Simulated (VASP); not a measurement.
Runs of VASP 6.6.1 on Ta. The structure is that of space group Im-3m (No. 229), or close to it. The cells are those of the table. 

```csv
cell,gap on the mesh (eV),pressure (GPa)
"a = 2.899 Å, angles 109.5°, 1 atom",none,(a)
"a = 2.817 Å, angles 109.5°, 1 atom",none,0.9
"a = 2.845 Å, angles 109.5°, 1 atom",none,(b)
"a = 2.759 Å, angles 109.5°, 1 atom",none,16.5
"a = 2.788 Å, angles 109.5°, 1 atom",none,8.2
```

Alike in all rows: task single point; level LDA; potentials or basis VASP PAW LDA potentials, release 64 (Ta_pv); no spin polarisation; k mesh 18 × 18 × 18; cutoff (eV) 500; smearing gaussian 0.1 eV.

Q: Fill in the values left out.

A: (a) -15.4; (b) -5.4.

Caveats: spin-orbit coupling is left out, which moves the levels of the heavy elements; the cell stands under tension (at least some runs); the cell stands under pressure (at least some runs).

A k mesh can miss the band edges, and the runs leave out spin-orbit coupling on Ta.

A gap of «none» marks levels without a gap at the run's occupations.

Cost: 5 timed runs behind this (LDA single point) took 16 to 24 s of wall time each (median 20 s), on one MPI rank of Intel Xeon (Emerald Rapids) or Intel Xeon 8481C. Launch command: `mpirun -np 1 vasp_std > vasp.out`. The hosts were shared with other jobs, which can slow a run.
